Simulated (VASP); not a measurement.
# Al19O12 (an interface model) in VASP: single point with PBEsol

Aim: the single point of Al19O12 (an interface model) with PBEsol.

Program: VASP 6.6.1. These are calculated values, not measurements. Logs are shortened: lines on timing, memory, paths and dates and some standing lists are left out, and cuts for length are marked.

### Step 1. The cell of the first run

The cell holds layers of an interface, 31 atoms: a = 4.775 Å, b = 4.775 Å, c = 28.395 Å, α = 90.00°, β = 90.00°, γ = 120.00°.

### Step 2. Single point, PBEsol

Input file INCAR:

```
PREC     = Accurate       # precision mode
ENCUT    = 520            # plane-wave cutoff, eV
EDIFF    = 1E-6           # SCF threshold, eV
ISMEAR   = 1              # smearing method
SIGMA    = 0.1            # smearing width, eV
LREAL    = Auto         
LASPH    = True           # aspherical terms in the spheres
NELM     = 120            # most SCF steps
ALGO     = Normal         # electronic algorithm
ISIF     = 2              # what is computed and relaxed
LWAVE    = False          # write WAVECAR
LCHARG   = True           # write CHGCAR
LDIPOL   = True         
IDIPOL   = 3            
DIPOL    = 0.5 0.5 0.469
GGA      = PS             # functional
LELF     = True           # ELF
LVHAR    = True         
LVACPOTAV= True         
NBANDS   = 86             # bands
GGA_COMPAT= False        
NELMDL   = -8
```

Input file KPOINTS:

```
Automatic mesh
0
Gamma
  6 6 1
```

Input file POSCAR:

```
Al19O12
1.0
    4.7746214537      0.0000000000      0.0000000000
   -2.3873107269      4.1349434423      0.0000000000
    0.0000000000      0.0000000000     28.3947314866
Al O
19 12
Direct
    0.4284680825      0.7503284827      0.2412028564
    1.0953021675      0.0837799802      0.2755970257
    0.7619808107      0.4170335551      0.2849498349
    0.4284357830      0.7506794401      0.3508838375
    0.0954113620      0.0825714306      0.3680175053
    0.7607373612      0.4158241899      0.4313503267
    0.4325847801      0.7466644813      0.4407851412
    0.4886667412      0.5307352094      0.5359187985
    0.8154272215      0.1989606521      0.5278166945
    0.1293286391      0.8577481090      0.5184873660
    0.8293223688      0.5307103637      0.6098251030
    0.1511871608      0.1902875892      0.6119514166
    0.4855391746      0.8674599481      0.6098507543
    0.1617989541      0.5419881954      0.6955801502
    0.4961259216      0.2074604362      0.6957326474
    0.8261968651      0.8724601535      0.6959333147
    0.4912430532      0.5365717357      0.7790174231
    0.8255552193      0.2039546273      0.7789929069
    0.1579679373      0.8709025400      0.7790936233
    0.7780155326      0.1100268397      0.2447300956
    1.0686713938      0.7401203450      0.2447155719
    0.4390474930      0.4009399886      0.2446967730
    1.0968583993      0.3950410610      0.3204864627
    0.7835788568      0.7729459277      0.3205333517
    0.4056581990      0.0826257593      0.3204645049
    0.4287464872      0.4394526005      0.3980673825
    0.7389479543      1.0595803296      0.3978024987
    0.1201820920      0.7492472357      0.3977028803
    0.7333244388      0.7102318538      0.4760990292
    0.4729349220      0.0868872266      0.4756101304
    1.0828926278      0.4634417129      0.4765879406
```

Potentials or basis: VASP PAW PBE potentials, release 64 (Al, O).

On the command line:

```sh
$ cat potpaw_PBE.64/Al/POTCAR potpaw_PBE.64/O/POTCAR > POTCAR
$ mpirun -np 1 vasp_std > vasp.out
```

OUTCAR:

```text
PREC = Accurate
   ENCUT = 520
   EDIFF = 1E-6
   ISMEAR = 1
   LREAL = Auto
   LASPH = True
   NELM = 120
   ISIF = 2
   GGA = PS
   NELMDL = -8

 ion  position               nearest neighbor table
   1  0.428  0.750  0.241-  20 1.70  22 1.70  21 1.70   2 2.92   2 2.92   2 2.93   3 3.02   3 3.02
                             3 3.02   4 3.11
   2  0.095  0.084  0.276-  20 1.81  21 1.81  22 1.81  23 1.96  25 1.96  24 1.96   5 2.62   3 2.77
                             3 2.77   3 2.77   1 2.92   1 2.92   1 2.93
   3  0.762  0.417  0.285-  21 1.89  20 1.89  22 1.89  24 1.93  25 1.94  23 1.94   2 2.77   2 2.77
                             2 2.77   1 3.02   1 3.02   1 3.02   4 3.33   4 3.33   4 3.33
   4  0.428  0.751  0.351-  25 1.86  23 1.86  24 1.86  28 1.98  27 1.99  26 2.00   7 2.55   5 2.79
                             5 2.80   5 2.81   1 3.11   3 3.33   3 3.33   3 3.33
   5  0.095  0.083  0.368-  27 1.85  28 1.86  26 1.86  25 2.00  24 2.00  23 2.01   2 2.62   4 2.79
                             4 2.80   4 2.81   6 3.29   6 3.29   6 3.30
   6  0.761  0.416  0.431-  26 1.90  27 1.91  28 1.91  31 1.93  30 1.94  29 1.95   7 2.74   7 2.78
                             7 2.79   9 2.99  10 3.16   5 3.29   5 3.29   5 3.30
   7  0.433  0.747  0.441-  30 1.83  29 1.83  31 1.84  26 1.90  27 1.92  28 1.93   4 2.55   6 2.74
                             6 2.78   6 2.79  10 2.83   8 2.95   9 3.19
   8  0.489  0.531  0.536-  29 2.00  31 2.46  13 2.65  11 2.66  10 2.70  12 2.70   9 2.73   9 2.77
                             9 2.79  10 2.83  10 2.88   7 2.95
   9  0.815  0.199  0.528-  31 1.93  30 2.07  29 2.62  10 2.72   8 2.73  10 2.74   8 2.77   8 2.79
                            11 2.80  13 2.81  10 2.85  12 2.89   6 2.99   7 3.19
  10  0.129  0.858  0.518-  30 1.89  29 2.05  31 2.14   8 2.70   9 2.72   9 2.74   8 2.83   7 2.83
                             9 2.85   8 2.88  11 3.00  12 3.07  13 3.09   6 3.16
  11  0.829  0.531  0.610-   8 2.66  13 2.71  12 2.73  12 2.74  13 2.74   9 2.80  12 2.80  13 2.81
                            14 2.89  15 2.90  16 2.94  10 3.00
  12  0.151  0.190  0.612-   8 2.70  13 2.72  11 2.73  11 2.74  13 2.75  13 2.80  11 2.80  16 2.84
[... 9 lines left out ...]
  17  0.491  0.537  0.779-  19 2.75  18 2.75  19 2.76  18 2.76  18 2.76  19 2.76  15 2.85  14 2.85
                            16 2.85
  18  0.826  0.204  0.779-  19 2.75  17 2.75  17 2.76  19 2.76  17 2.76  19 2.76  16 2.84  15 2.84
                            14 2.86
  19  0.158  0.871  0.779-  18 2.75  17 2.75  17 2.76  18 2.76  18 2.76  17 2.76  16 2.85  14 2.85
                            15 2.86
  20  0.778  0.110  0.245-   1 1.70   2 1.81   3 1.89
  21  0.069  0.740  0.245-   1 1.70   2 1.81   3 1.89
  22  0.439  0.401  0.245-   1 1.70   2 1.81   3 1.89
  23  0.097  0.395  0.320-   4 1.86   3 1.94   2 1.96   5 2.01
  24  0.784  0.773  0.321-   4 1.86   3 1.93   2 1.96   5 2.00
  25  0.406  0.083  0.320-   4 1.86   3 1.94   2 1.96   5 2.00
  26  0.429  0.439  0.398-   5 1.86   7 1.90   6 1.90   4 2.00
  27  0.739  0.060  0.398-   5 1.85   6 1.91   7 1.92   4 1.99
  28  0.120  0.749  0.398-   5 1.86   6 1.91   7 1.93   4 1.98
  29  0.733  0.710  0.476-   7 1.83   6 1.95   8 2.00  10 2.05   9 2.62
  30  0.473  0.087  0.476-   7 1.83  10 1.89   6 1.94   9 2.07
  31  0.083  0.463  0.477-   7 1.84   6 1.93   9 1.93  10 2.14   8 2.46

  LATTYP: Found a hexagonal cell.
 ALAT       =     4.7746214537
 C/A-ratio  =     5.9470120850

  Lattice vectors:

 A1 = (   4.7746214537,   0.0000000000,   0.0000000000)
 A2 = (  -2.3873107269,   4.1349434423,   0.0000000000)
 A3 = (   0.0000000000,   0.0000000000,  28.3947314866)

Analysis of symmetry for initial positions (statically):
=====================================================================
 Subroutine PRICEL returns:
 Original cell was already a primitive cell.

 Routine SETGRP: Setting up the symmetry group for a
 hexagonal supercell.

 Subroutine GETGRP returns: Found  1 space group operations
 (whereof  1 operations were pure point group operations)
 out of a pool of 24 trial point group operations.

The static configuration has the point symmetry C_1 .

Analysis of symmetry for dynamics (positions and initial velocities):
=====================================================================
 Subroutine PRICEL returns:
 Original cell was already a primitive cell.

 Routine SETGRP: Setting up the symmetry group for a
 hexagonal supercell.

 Subroutine GETGRP returns: Found  1 space group operations
 (whereof  1 operations were pure point group operations)
 out of a pool of 24 trial point group operations.

The dynamic configuration has the point symmetry C_1 .

 Subroutine INISYM returns: Found  1 space group operations
 (whereof  1 operations are pure point group operations),
[... 97 lines left out ...]

  Length of vectors
     0.040306879  0.040306879  0.035217801

  Shift w.r.t. Gamma in fractional coordinates (k-lattice)
     0.000000000  0.000000000  0.000000000

 Subroutine IBZKPT returns following result:
 ===========================================

 Found     20 irreducible k-points:

 Following reciprocal coordinates:
            Coordinates               Weight
  0.000000  0.000000  0.000000      1.000000
  0.166667  0.000000  0.000000      2.000000
  0.000000  0.166667  0.000000      2.000000
 -0.166667  0.166667  0.000000      2.000000
  0.333333  0.000000  0.000000      2.000000
  0.000000  0.333333  0.000000      2.000000
[... 12 lines left out ...]
  0.500000 -0.166667  0.000000      2.000000
  0.333333  0.333333  0.000000      2.000000
   k-points           NKPTS =     20   k-points in BZ     NKDIM =     20   number of bands    NBANDS=     86
   number of dos      NEDOS =    301   number of ions     NIONS =     31
   total plane-waves  NPLWV = 279936
   dimension x,y,z NGX =    36 NGY =   36 NGZ =  216
   dimension x,y,z NGXF=    72 NGYF=   72 NGZF=  432
   ions per type =              19  12
   NGX,Y,Z   is equivalent  to a cutoff of  12.53, 12.53, 12.65 a.u.
   NGXF,Y,Z  is equivalent  to a cutoff of  25.07, 25.07, 25.29 a.u.
 SYSTEM =  unknown system
   PREC   = accura    normal or accurate (medium, high low for compatibility)
   ISTART =      0    job   : 0-new  1-cont  2-samecut
   ICHARG =      2    charge: 1-file 2-atom 10-const
   ISPIN  =      1    spin polarized calculation?
   LNONCOLLINEAR =      F non collinear calculations
   LSORBIT =      F    spin-orbit coupling
   LASPH  =      T    aspherical Exc in radial PAW
   ENCUT  =  520.0 eV  38.22 Ry    6.18 a.u.   8.88  8.88 52.80*2*pi/ulx,y,z
   NELM   =    120;   NELMIN=  2; NELMDL= -8     # of ELM steps
   EDIFF  = 0.1E-05   stopping-criterion for ELM
   LREAL  =      T    real-space projection
   EDIFFG = 0.1E-04   stopping-criterion for IOM
   NSW    =      0    number of steps for IOM
   IBRION =     -1    ionic relax: 0-MD 1-quasi-New 2-CG
   NFREE  =      0    steps in history (QN), initial steepest desc. (CG)
   ISIF   =      2    stress and relaxation
   ISYM   =      2    0-nonsym 1-usesym 2-fastsym
   POTIM  = 0.5000    time-step for ionic-motion
   TEBEG  =    0.0;   TEEND  =   0.0 temperature during run
   PSTRESS=    0.0 pullay stress
   NELECT =     129.0000    total number of electrons
   NUPDOWN=      -1.0000    fix difference up-down
   EMIN   =  10.00;   EMAX   =-10.00  energy-range for DOS
   EFERMI =   0.00;   METHOD = LEGACY
   ISMEAR =     1;   SIGMA  =   0.10  broadening in eV -4-tet -1-fermi 0-gaus
   EFERMI_NEDOS =   21; number of points for ismear=-14 and -15
   IALGO  =     38    algorithm
   IMIX   =      4    mixing-type and parameters
     AMIX     =   0.40;   BMIX     =  1.00
     AMIX_MAG =   1.60;   BMIX_MAG =  1.00
  volume/ion in A,a.u.               =      18.08       122.03
  Fermi-wavevector in a.u.,A,eV,Ry     =   1.003204  1.895781 13.693155  1.006419
  Thomas-Fermi vector in A             =   2.135741
   LORBIT       =      0    0 simple, 1 ext, 2 COOP (PROOUT), +10 PAW based schemes
   GGA     = PS    functional components
   LHFCALC =     F    Hartree Fock is set to
   AEXX    =    0.0000 exact exchange contribution
   IVDW    =     0    specifies the selected vdW correction
   LEPSILON=     F    determine dielectric tensor
   LRPA    =     F    only Hartree local field effects (RPA)
 non-spin polarized calculation
 Methfessel and Paxton  Order N= 1 SIGMA  =   0.10
  energy-cutoff  :      520.00
  volume of cell :      560.59
 maximum number of plane-waves:     15123
   NGX = 17   NGY = 17   NGZ =105

 dipolmoment           0.000000      0.000000     -0.134758 electrons x Angstroem

 number of electron     128.9999999 magnetization

 dipolmoment           0.000000      0.000000      0.161239 electrons x Angstroem

 Free energy of the ion-electron system (eV)
  ---------------------------------------------------
  ext. energy  EPLUGINS =         0.00000000
  ---------------------------------------------------
  free energy    TOTEN  =      -195.59395926 eV

  energy without entropy =     -195.59547752  energy(sigma->0) =     -195.59446534

 E-fermi :   4.4838     XC(G=0):  -7.3796

 val. band max:        4.4744814054   @ k =  -0.1667   0.1667   0.0000
 cond. band min:       4.6088247037   @ k =   0.0000   0.0000   0.0000
 fundamental gap:      0.1343432983
 Fermi energy:         4.4837720109

 k-point     1 :       0.0000    0.0000    0.0000
  band No.  band energies     occupation
      1     -18.5276      2.00000
      2     -18.0103      2.00000
      3     -17.2396      2.00000
      4     -16.5248      2.00000
      5     -16.1576      2.00000
      6     -16.0958      2.00000
[... 1569 lines left out ...]
     75       7.7251      0.00000
     76       7.9119      0.00000
 [bands above 76 left out]

------------------------ aborting loop because EDIFF is reached ----------------------------------------

  FORCE on cell =-STRESS in cart. coord.  units (eV):
  Direction    XX          YY          ZZ          XY          YZ          ZX
  --------------------------------------------------------------------------------------
  -------------------------------------------------------------------------------------
  Total       12.0626756     12.2967079      0.1902751     -3.2766717      0.0595329     -0.0924659
  in kB       34.4752915     35.1441590      0.5438089     -9.3647724      0.1701458     -0.2642687
  external PRESSURE =      23.3877531 kB  Pullay stress =       0.0000000 kB

 VOLUME and BASIS-vectors are now :
 -----------------------------------------------------------------------------
  energy-cutoff  :      520.00
  volume of cell :      560.59
      direct lattice vectors                 reciprocal lattice vectors
     4.774621454  0.000000000  0.000000000     0.209440688  0.120920638  0.000000000
    -2.387310727  4.134943442  0.000000000     0.000000000  0.241841276  0.000000000
     0.000000000  0.000000000 28.394731487     0.000000000  0.000000000  0.035217801

 POSITION                                       TOTAL-FORCE (eV/Angst)
 -----------------------------------------------------------------------------------
      0.25451      3.10257      6.84889        -0.000705     -0.007926     -0.064117
      0.25502      0.34643      7.82550         0.001160      0.004535     -0.039135
      2.64258      1.72441      8.09107         0.003268     -0.000399     -0.029007
      0.25351      3.10402      9.96325        -0.010368     -0.004297     -0.005877
      0.25843      0.34143     10.44976        -0.004384     -0.007055     -0.005043
      2.63953      1.71941     12.24808        -0.017370     -0.010133     -0.037255
[... 23 lines left out ...]
      2.05066      0.35927     13.50482        -0.025757      0.053448      0.057742
     -0.71060      1.91631     13.53259        -0.018053     -0.011917      0.031252
 -----------------------------------------------------------------------------------
    total drift:                               -0.005603      0.000072     -0.020834

  FREE ENERGIE OF THE ION-ELECTRON SYSTEM (eV)
  ---------------------------------------------------
  free  energy   TOTEN  =      -195.5939592551 eV

  energy  without entropy=     -195.5954775195  energy(sigma->0) =     -195.59446534

 vacuum level on the upper side and lower side of the slab         8.526         7.054
```

Run time: 1.5 h. Hardware: 1 thread of Intel Xeon 8259CL, shared host; peak memory 0.94 GiB.

Results:

- Free energy: -195.5940 eV
- Largest force: 0.093 eV/Å
- Band gap on the k mesh: zero (an odd number of electrons rules out a gap without spin polarisation)

Forces on the atoms (eV/Å):
```
Al  -0.001 -0.008 -0.064
Al   0.001  0.005 -0.039
Al   0.003  0.000 -0.029
Al  -0.010 -0.004 -0.006
Al  -0.004 -0.007 -0.005
Al  -0.017 -0.010 -0.037
Al   0.017 -0.001 -0.063
Al   0.003  0.006 -0.006
Al   0.000 -0.003 -0.007
Al  -0.008  0.000 -0.025
Al  -0.001  0.002  0.003
Al   0.002 -0.006  0.008
Al   0.002 -0.008  0.014
Al  -0.005 -0.001 -0.002
Al  -0.006  0.004 -0.015
Al  -0.003  0.001 -0.012
Al   0.000 -0.001  0.006
Al  -0.001  0.000  0.005
Al  -0.001  0.000  0.006
O    0.016  0.052  0.016
O   -0.031 -0.011  0.014
O    0.021 -0.039  0.011
O    0.003  0.001  0.015
O   -0.005  0.002  0.018
O    0.008  0.003  0.021
O    0.000  0.008  0.001
O    0.013  0.005  0.002
O   -0.005 -0.014  0.008
O    0.053 -0.016  0.076
O   -0.026  0.053  0.058
O   -0.018 -0.012  0.031
```

Levels at points of the mesh, in eV from the Fermi level:
```
           k point  band 61  band 62  band 63  band 64  band 65  band 66  band 67  band 68
(0.00, 0.00, 0.00)    -1.97    -1.87    -1.80    -1.71    -1.65    -0.58    -0.53     0.13
(0.50, 0.00, 0.00)    -2.30    -1.39    -0.62    -0.49     0.28     0.75     2.00     2.19
(0.00, 0.50, 0.00)    -2.17    -1.42    -0.67    -0.50     0.36     0.60     2.00     2.05
(0.50, 0.50, 0.00)    -2.07    -1.57    -0.72    -0.46     0.35     0.55     1.95     2.00
```

Caveat: the PAW data sets were made with another functional, which shifts forces and pressure a little; an odd number of electrons without spin polarisation forces a metal; a magnetic or distorted state may lie lower.

The gap in the log of VASP goes by the Fermi energy; the results here count the filled bands.